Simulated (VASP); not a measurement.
A run of VASP 6.6.1 is set up as follows.

File INCAR:

```
ALGO = Normal ; EDIFF = 1E-7
EDIFFG = -0.002 ; ENCUT = 450
GGA = CA ; GGA_COMPAT = False
IBRION = 2 ; ISIF = 2
ISMEAR = 0 ; LASPH = True
LCHARG = False ; LREAL = False
LWAVE = False ; NELM = 120
NELMIN = 4 ; NSW = 60
PREC = Accurate ; SIGMA = 0.02
```

Contents of KPOINTS:

```
k-points
0
Gamma
  9 9 9
```

The input POSCAR:

```
InP
1.0
    0.0473994382      2.9173003924      2.9173003924
    2.9173003924      0.0473994382      2.9173003924
    2.9173003924      2.9173003924      0.0473994382
In P
1 1
Direct
    0.0014260166      0.0014260166      0.0014260166
    0.2485739834      0.2485739834      0.2485739834
```

Potentials or basis: VASP PAW LDA potentials, release 64 (In_d, P).

Command:

```bash
$ cat potpaw_LDA.64/In_d/POTCAR potpaw_LDA.64/P/POTCAR > POTCAR
$ mpirun -np 1 vasp_std > vasp.out
```

Task: Predict the energy gained by relaxing.

Result: 0.0 meV/atom.

Task: Predict the band gap on the k mesh.

Result: 0.64 eV.

Final structure:
```cif
data_structure
_symmetry_space_group_name_H-M 'P 1'
_symmetry_Int_Tables_number 1
_cell_length_a 4.1260
_cell_length_b 4.1260
_cell_length_c 4.1260
_cell_angle_alpha 58.924
_cell_angle_beta 58.924
_cell_angle_gamma 58.924
_cell_volume 48.45
loop_
_atom_site_label
_atom_site_type_symbol
_atom_site_fract_x
_atom_site_fract_y
_atom_site_fract_z
_atom_site_occupancy
In1 In 0.00144 0.00144 0.00144 1
P1 P 0.24856 0.24856 0.24856 1
```

Caveat: the cell differs from its parent crystal (strained cell); semilocal functionals underestimate gaps, and a narrow one can read as zero; spin-orbit coupling is left out, which moves the levels of the heavy elements.

Run time: the LDA relaxation behind this (2 atoms in its input) took 48 s (wall time) on one MPI rank of virtual AMD Turin. The host was shared with other jobs.
